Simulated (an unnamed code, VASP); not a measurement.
This is a calculation of B for the unnamed code.

File input:

```
crystal:
  lattice:
    - [2.34611, 0.0, 0.0]
    - [0.0, 2.34611, 0.0]
    - [0.0, 0.0, 1.58579]
  atoms:
    - { symbol: B, position: [0.5, 0.5, 0.5] }
hamiltonian:
  xc: { exchange: pbesol, correlation: pbesol, exx: { coeff: 0.25 } }
  pseudopotentials: { kind: paw }
kpoints:
  mp_grid: { grid: [6, 6, 8] }
scf:
  occupations: { method: fermi_dirac, width: 0.05 }
output:
  forces: true
  stress: true
  eigenvalues: true
relax:
  f_tol: 0.01
  max_steps: 40
  cell: { stress_tol: 0.05 }
```

Question: Set up the same calculation for VASP 6.6.1. Potentials there: VASP PAW PBE potentials, release 64 (B).

Answer: As run (the cutoff follows the program's own potentials):

File POSCAR:

```
B
1.0
    2.3461100000      0.0000000000      0.0000000000
    0.0000000000      2.3461100000      0.0000000000
    0.0000000000      0.0000000000      1.5857900000
B
1
Direct
    0.5000000000      0.5000000000      0.5000000000
```

The input INCAR.step1:

```
PREC = Accurate
ENCUT = 600
EDIFF = 1E-5
ISMEAR = -1
SIGMA = 0.05
LREAL = False
LASPH = True
NELM = 80
ALGO = Normal
LWAVE = True
LCHARG = False
GGA = PE
NBANDS = 8
```

INCAR.step2

```
PREC = Accurate
ENCUT = 600
EDIFF = 1E-7
ISMEAR = -1
SIGMA = 0.05
LREAL = False
LASPH = True
NELM = 80
ALGO = Normal
ISIF = 3
LWAVE = False
LCHARG = False
GGA = PS
LHFCALC = True
AEXX = 0.25
PRECFOCK = Normal
IBRION = 2
NSW = 60
EDIFFG = -0.01
ISTART = 1
```

File KPOINTS:

```
regular mesh
0
Gamma
  6 6 8
```

Potentials or basis: VASP PAW PBE potentials, release 64 (B).

Command:

```bash
$ cat potpaw_PBE.64/B/POTCAR > POTCAR
$ cp INCAR.step1 INCAR
$ mpirun -np 1 vasp_std > vasp.out
$ cp INCAR.step2 INCAR
$ mpirun -np 1 vasp_std > vasp.out
```

Both were run:

|  | VASP | unnamed code | unnamed code less VASP |
| --- | --- | --- | --- |
| gap on the k mesh at the Fermi level, each at its own relaxed structure (eV) | none | none | - |
| relaxed volume (Å³/atom) | 8.51 | 8.52 | +0.012 |
| relaxed length of the cell vector where the two differ most in proportion (Å) | 2.322 | 2.324 | +0.0017 |

VASP's potentials were made for PBE, not for PBEsol-based global hybrid. A gap of «none» marks a metal or a gap that the smearing closes.

The k mesh is coarse, so the values compare programs but aren't converged. Noted on the unnamed code's run: the plane-wave basis is chosen anew once the cell has moved, so the energies of steps on either side of that aren't comparable.

Cost of the runs:

|  | unnamed code | VASP |
| --- | --- | --- |
| wall time | 29 s | not given |
| run on | 2 threads | 1 core |
| processor | AMD EPYC 7R13 (Zen 3) | Intel Xeon Platinum 8488C (Sapphire Rapids) |
| GPUs | 1 NVIDIA H100 GPU | none |
| launch command | not recorded | `mpirun -np 1 vasp_std > vasp.out` |

Each time is that of a single run on a shared host, so it is rough. The unnamed code's time covers its whole relaxation, of 7 steps. The unnamed code was a development build.
